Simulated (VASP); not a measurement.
# FeO (R-3m) in VASP: notebook

FeO is run at these levels: PBEsol, revPBE; tasks: single point.

Everything below comes from runs of VASP 6.6.1. Logs are shortened: lines on timing, memory, paths and dates and some standing lists are left out, and cuts for length are marked.

### 1 The cell of the first run

It takes space group R-3m (No. 166, trigonal). The conventional cell has a = 3.038 Å, b = 3.038 Å, c = 7.559 Å, α = 90.00°, β = 90.00°, γ = 120.00°. Fe (site symmetry -3m) has 6 O at 2.16 Å within 2.9 Å. Within 2.9 Å of O (site symmetry -3m) lie 6 Fe at 2.16 Å.

### 2 Single point, PBEsol, collinear spin, ferromagnetic start

The input, INCAR:

```
ALGO     = Normal         # electronic algorithm
EDIFF    = 1E-6           # SCF threshold, eV
ENCUT    = 600            # plane-wave cutoff, eV
GGA      = PS             # functional
GGA_COMPAT= F            
ISIF     = 2              # what is computed and relaxed
ISMEAR   = 1              # smearing method
ISPIN    = 2              # spin polarisation
LASPH    = T              # aspherical terms in the spheres
LCHARG   = F              # write CHGCAR
LMAXMIX  = 4              # l up to which the mixer works
LORBIT   = 11             # projections on sites
LREAL    = F              # projectors in reciprocal space
LWAVE    = F              # write WAVECAR
MAGMOM   = 4.5 0          # initial moments
NBANDS   = 18             # bands
NELM     = 200            # most SCF steps
PREC     = Accurate       # precision mode
SIGMA    = 0.15           # smearing width, eV
```

The input, KPOINTS:

```
k-points
0
Gamma
  5 5 5
```

The input, POSCAR:

```
FeO
1.0
    1.5188210000      0.8768917132      2.5195773333
   -1.5188210000      0.8768917132      2.5195773333
    0.0000000000     -1.7537834264      2.5195773333
Fe O
1 1
Direct
    0.0000000000      0.0000000000      0.0000000000
    0.5000000000      0.5000000000      0.5000000000
```

Potentials or basis: VASP PAW PBE potentials, release 64 (Fe, O).

Command:

```bash
> cat potpaw_PBE.64/Fe/POTCAR potpaw_PBE.64/O/POTCAR > POTCAR
> mpirun -np 1 vasp_std > vasp.out
```

OUTCAR:

```text
EDIFF = 1E-6
   ENCUT = 600
   GGA = PS
   ISIF = 2
   ISMEAR = 1
   ISPIN = 2
   LASPH = T
   LORBIT = 11
   LREAL = F
   NELM = 200
   PREC = Accurate

 ion  position               nearest neighbor table
   1  0.000  0.000  0.000-   2 2.16   2 2.16   2 2.16   2 2.16   2 2.16   2 2.16
   2  0.500  0.500  0.500-   1 2.16   1 2.16   1 2.16   1 2.16   1 2.16   1 2.16

  LATTYP: Found a trigonal (rhomboedric) cell.
 ALAT       =     3.0698576914
 COS(alpha) =     0.5104391329

  Lattice vectors:

 A1 = (   1.5188210000,   0.8768917132,   2.5195773333)
 A2 = (  -1.5188210000,   0.8768917132,   2.5195773333)
 A3 = (   0.0000000000,  -1.7537834264,   2.5195773333)

Analysis of symmetry for initial positions (statically):
=====================================================================
 Subroutine PRICEL returns:
 Original cell was already a primitive cell.

 Routine SETGRP: Setting up the symmetry group for a
 trigonal (rhombohedral) supercell.

 Subroutine GETGRP returns: Found 12 space group operations
 (whereof 12 operations were pure point group operations)
 out of a pool of 12 trial point group operations.

The static configuration has the point symmetry D_3d.

Analysis of symmetry for dynamics (positions and initial velocities):
=====================================================================
 Subroutine PRICEL returns:
 Original cell was already a primitive cell.

 Routine SETGRP: Setting up the symmetry group for a
 trigonal (rhombohedral) supercell.

 Subroutine GETGRP returns: Found 12 space group operations
 (whereof 12 operations were pure point group operations)
 out of a pool of 12 trial point group operations.

The dynamic configuration has the point symmetry D_3d.

Analysis of structural, dynamic, and magnetic symmetry:
=====================================================================
 Subroutine PRICEL returns:
 Original cell was already a primitive cell.

 Routine SETGRP: Setting up the symmetry group for a
 trigonal (rhombohedral) supercell.

 Subroutine GETGRP returns: Found 12 space group operations
 (whereof 12 operations were pure point group operations)
 out of a pool of 12 trial point group operations.

The overall configuration has the point symmetry D_3d.

 Subroutine INISYM returns: Found 12 space group operations
 (whereof 12 operations are pure point group operations),
 and found     1 'primitive' translations

----------------------------------------------------------------------------------------

                                     Primitive cell

  volume of cell :      20.1341

  direct lattice vectors                    reciprocal lattice vectors
     1.518821000  0.876891713  2.519577333     0.329202717  0.190065277  0.132297322
    -1.518821000  0.876891713  2.519577333    -0.329202717  0.190065277  0.132297322
     0.000000000 -1.753783426  2.519577333     0.000000000 -0.380130555  0.132297322

  length of vectors
     3.069857691  3.069857691  3.069857691     0.402494497  0.402494497  0.402494497

  position of ions in fractional coordinates (direct lattice)
     0.000000000  0.000000000  0.000000000
     0.500000000  0.500000000  0.500000000

  ion indices of the primitive-cell ions
   primitive index   ion index
                 1           1
                 2           2

----------------------------------------------------------------------------------------

 KPOINTS: k-points

Automatic generation of k-mesh.
 Grid dimensions read from file:
 generate k-points for:    5    5    5

 Generating k-lattice:

  Cartesian coordinates                     Fractional coordinates (reciprocal lattice)
     0.065840543  0.038013055  0.026459464     0.200000000  0.000000000 -0.000000000
    -0.065840543  0.038013055  0.026459464     0.000000000  0.200000000 -0.000000000
     0.000000000 -0.076026111  0.026459464    -0.000000000 -0.000000000  0.200000000

  Length of vectors
     0.080498899  0.080498899  0.080498899

  Shift w.r.t. Gamma in fractional coordinates (k-lattice)
     0.000000000  0.000000000  0.000000000

 Subroutine IBZKPT returns following result:
 ===========================================

 Found     19 irreducible k-points:

 Following reciprocal coordinates:
            Coordinates               Weight
  0.000000  0.000000  0.000000      1.000000
  0.200000  0.000000  0.000000      6.000000
  0.400000 -0.000000  0.000000      6.000000
  0.200000  0.200000  0.000000      6.000000
  0.400000  0.200000  0.000000     12.000000
 -0.400000  0.200000  0.000000     12.000000
[... 11 lines left out ...]
  0.400000  0.400000  0.400000      2.000000
 -0.400000  0.400000  0.400000      6.000000
   k-points           NKPTS =     19   k-points in BZ     NKDIM =     19   number of bands    NBANDS=     18
   number of dos      NEDOS =    301   number of ions     NIONS =      2
   total plane-waves  NPLWV =  21952
   dimension x,y,z NGX =    28 NGY =   28 NGZ =   28
   dimension x,y,z NGXF=    56 NGYF=   56 NGZF=   56
   ions per type =               1   1
   NGX,Y,Z   is equivalent  to a cutoff of  15.16, 15.16, 15.16 a.u.
   NGXF,Y,Z  is equivalent  to a cutoff of  30.33, 30.33, 30.33 a.u.
 SYSTEM =  unknown system
   PREC   = accura    normal or accurate (medium, high low for compatibility)
   ISTART =      0    job   : 0-new  1-cont  2-samecut
   ICHARG =      2    charge: 1-file 2-atom 10-const
   ISPIN  =      2    spin polarized calculation?
   LNONCOLLINEAR =      F non collinear calculations
   LSORBIT =      F    spin-orbit coupling
   LASPH  =      T    aspherical Exc in radial PAW
   ENCUT  =  600.0 eV  44.10 Ry    6.64 a.u.   6.13  6.13  6.13*2*pi/ulx,y,z
   NELM   =    200;   NELMIN=  2; NELMDL= -5     # of ELM steps
   EDIFF  = 0.1E-05   stopping-criterion for ELM
   LREAL  =      F    real-space projection
   EDIFFG = 0.1E-04   stopping-criterion for IOM
   NSW    =      0    number of steps for IOM
   IBRION =     -1    ionic relax: 0-MD 1-quasi-New 2-CG
   NFREE  =      0    steps in history (QN), initial steepest desc. (CG)
   ISIF   =      2    stress and relaxation
   ISYM   =      2    0-nonsym 1-usesym 2-fastsym
   POTIM  = 0.5000    time-step for ionic-motion
   TEBEG  =    0.0;   TEEND  =   0.0 temperature during run
   PSTRESS=    0.0 pullay stress
   NELECT =      14.0000    total number of electrons
   NUPDOWN=      -1.0000    fix difference up-down
   EMIN   =  10.00;   EMAX   =-10.00  energy-range for DOS
   EFERMI =   0.00;   METHOD = LEGACY
   ISMEAR =     1;   SIGMA  =   0.15  broadening in eV -4-tet -1-fermi 0-gaus
   EFERMI_NEDOS =   21; number of points for ismear=-14 and -15
   IALGO  =     38    algorithm
   IMIX   =      4    mixing-type and parameters
     AMIX     =   0.40;   BMIX     =  1.00
     AMIX_MAG =   1.60;   BMIX_MAG =  1.00
  volume/ion in A,a.u.               =      10.07        67.94
  Fermi-wavevector in a.u.,A,eV,Ry     =   1.450353  2.740769 28.620174  2.103523
  Thomas-Fermi vector in A             =   2.567975
   LORBIT       =     11    0 simple, 1 ext, 2 COOP (PROOUT), +10 PAW based schemes
   GGA     = PS    functional components
   LHFCALC =     F    Hartree Fock is set to
   AEXX    =    0.0000 exact exchange contribution
   IVDW    =     0    specifies the selected vdW correction
   LEPSILON=     F    determine dielectric tensor
   LRPA    =     F    only Hartree local field effects (RPA)
 spin polarized calculation
 Methfessel and Paxton  Order N= 1 SIGMA  =   0.15
  energy-cutoff  :      600.00
  volume of cell :       20.13
 maximum number of plane-waves:       684
 NGX is ok and might be reduce to    28

 number of electron      14.0000000 magnetization       4.0144166

 Free energy of the ion-electron system (eV)
  ---------------------------------------------------
  ext. energy  EPLUGINS =         0.00000000
  ---------------------------------------------------
  free energy    TOTEN  =       -15.83864415 eV

  energy without entropy =      -15.83798502  energy(sigma->0) =      -15.83842444

 E-fermi :   6.0653     XC(G=0): -12.3834

 val. band max:        6.0645997972   @ k =  -0.4000   0.2000   0.2000
 cond. band min:       6.0716879569   @ k =   0.4000   0.2000   0.2000
 fundamental gap:      0.0070881597
 Fermi energy:         6.0653495781

 spin component 1

 k-point     1 :       0.0000    0.0000    0.0000
  band No.  band energies     occupation
      1     -14.6395      1.00000
      2       2.0678      1.00000
      3       2.1234      1.00000
      4       2.1376      1.00000
      5       2.1376      1.00000
      6       2.2246      1.00000
[... 10 lines left out ...]
     17      26.5067      0.00000
     18      29.5218      0.00000
[... 358 lines left out ...]
 k-point    19 :      -0.4000    0.4000    0.4000
  band No.  band energies     occupation
      1     -13.4465      1.00000
      2      -2.1971      1.00000
      3      -0.6609      1.00000
      4      -0.4270      1.00000
      5       2.7700      1.00000
      6       2.9062      1.00000
[... 10 lines left out ...]
     17      32.3488      0.00000
     18      33.9748      0.00000
 Fermi energy:         6.0653495781

 spin component 2

 k-point     1 :       0.0000    0.0000    0.0000
  band No.  band energies     occupation
      1     -14.0750      1.00000
      2       2.7199      1.00000
      3       2.8242      1.00000
      4       2.8242      1.00000
      5       5.2045      1.00000
      6       5.2879      1.00000
[... 10 lines left out ...]
     17      28.0522      0.00000
     18      30.6444      0.00000
[... 358 lines left out ...]
 k-point    19 :      -0.4000    0.4000    0.4000
  band No.  band energies     occupation
      1     -12.8554      1.00000
      2      -1.4123      1.00000
      3       0.4354      1.00000
      4       1.0013      1.00000
      5       6.0838      0.39699
      6       6.3436     -0.01241
[... 10 lines left out ...]
     17      32.9338      0.00000
     18      34.7311      0.00000

------------------------ aborting loop because EDIFF is reached ----------------------------------------

  FORCE on cell =-STRESS in cart. coord.  units (eV):
  Direction    XX          YY          ZZ          XY          YZ          ZX
  --------------------------------------------------------------------------------------
  -------------------------------------------------------------------------------------
  Total       -1.1303980     -1.1303980     -1.2387928      0.0000000     -0.0000000      0.0000000
  in kB      -89.9519254    -89.9519254    -98.5774927      0.0000000     -0.0000000      0.0000000
  external PRESSURE =     -92.8271145 kB  Pullay stress =       0.0000000 kB

 VOLUME and BASIS-vectors are now :
 -----------------------------------------------------------------------------
  energy-cutoff  :      600.00
  volume of cell :       20.13
      direct lattice vectors                 reciprocal lattice vectors
     1.518821000  0.876891713  2.519577333     0.329202717  0.190065277  0.132297322
    -1.518821000  0.876891713  2.519577333    -0.329202717  0.190065277  0.132297322
     0.000000000 -1.753783426  2.519577333     0.000000000 -0.380130555  0.132297322

 POSITION                                       TOTAL-FORCE (eV/Angst)
 -----------------------------------------------------------------------------------
      0.00000      0.00000      0.00000         0.000000      0.000000     -0.000000
      0.00000      0.00000      3.77937        -0.000000     -0.000000      0.000000
 -----------------------------------------------------------------------------------
    total drift:                                0.000000     -0.000000      0.000000

  FREE ENERGIE OF THE ION-ELECTRON SYSTEM (eV)
  ---------------------------------------------------
  free  energy   TOTEN  =       -15.8386441473 eV

  energy  without entropy=      -15.8379850199  energy(sigma->0) =      -15.83842444

 total charge

# of ion       s       p       d       tot
------------------------------------------
    1        0.293   0.360   6.078   6.731
    2        1.549   3.412   0.000   4.961
--------------------------------------------------
tot          1.842   3.773   6.078  11.692

 magnetization (x)

# of ion       s       p       d       tot
------------------------------------------
    1        0.029   0.020   3.570   3.620
    2        0.032   0.275   0.000   0.306
--------------------------------------------------
tot          0.061   0.295   3.570   3.926
```

Wall time 25 s (1 thread of AMD EPYC 7R43 (Zen 3), shared host); peak memory 0.15 GiB.

What came out:

```yaml
Free_energy: -15.8386 eV
Pressure: -9.3 GPa
Band_gap_on_the_k_mesh: zero (filled and empty bands overlap)
Net_moment: 4.01 μB per cell
Site_moments: Fe +3.62; O +0.31 μB
Valence_electrons_inside_the_program's_atomic_spheres: Fe 6.73; O 4.96
```

Caveat: the k points lie up to 0.51 Å⁻¹ apart, too coarse for converged energies and pressures of a metal; the PAW data sets were made with another functional, which shifts forces and pressure a little; a cell with one magnetic atom can't hold antiferromagnetic order, which such compounds often take; semilocal functionals often make such compounds metallic where correlation or magnetic order opens a gap, which also shifts bond lengths.

### 3 Single point, revPBE, collinear spin, ferromagnetic start

The input, INCAR:

```
  PREC = Accurate
  ENCUT = 600
  EDIFF = 1E-6
  ISMEAR = 1
  SIGMA = 0.15
  LREAL = F
  LASPH = T
  NELM = 200
  ALGO = Normal
  ISIF = 2
  LWAVE = F
  LCHARG = F
  ISPIN = 2
  MAGMOM = 4.5 0
  LORBIT = 11
  LMAXMIX = 4
  GGA = RE
  NBANDS = 18
  GGA_COMPAT = F
```

The input, KPOINTS:

```
regular mesh
0
Gamma
  5 5 5
```

POSCAR is that of step 2.

Potentials or basis: VASP PAW PBE potentials, release 64 (Fe, O).

Command:

```bash
> cat potpaw_PBE.64/Fe/POTCAR potpaw_PBE.64/O/POTCAR > POTCAR
> mpirun -np 1 vasp_std > vasp.out
```

It took 24 s on 1 thread of AMD EPYC 7R43 (Zen 3), shared host; peak memory 0.14 GiB.

The run converged. Its results:

* Free energy: -14.2488 eV
* Pressure: 2.6 GPa
* Band gap on the k mesh: zero (filled and empty bands overlap)
* Net moment: 4.01 μB per cell
* Site moments: Fe +3.63; O +0.30 μB
* Valence electrons inside the program's atomic spheres: Fe 6.71; O 5.00

Stress tensor (GPa, compression positive):
```
2.89 0.00 0.00
0.00 2.89 0.00
0.00 0.00 2.13
```

Levels at points of the mesh, in eV from the Fermi level:
Spin up:
| k point | band 7 | band 8 | band 9 | band 10 | band 11 | band 12 |
| --- | --- | --- | --- | --- | --- | --- |
| (0.00, 0.00, 0.00) | -3.83 | -3.81 | -3.81 | 0.00 | 15.40 | 16.66 |
Spin down:
```
           k point  band 3  band 4  band 5  band 6  band 7  band 8
(0.00, 0.00, 0.00)   -3.26   -3.26   -0.85   -0.77   -0.77    0.17
```

Caveat: the k points lie up to 0.51 Å⁻¹ apart, too coarse for converged energies and pressures of a metal; the PAW data sets were made with another functional, which shifts forces and pressure a little; a cell with one magnetic atom can't hold antiferromagnetic order, which such compounds often take; semilocal functionals often make such compounds metallic where correlation or magnetic order opens a gap, which also shifts bond lengths. With open d or f shells a metallic result of revPBE can be an artefact of self-interaction; +U or a hybrid may open a gap.
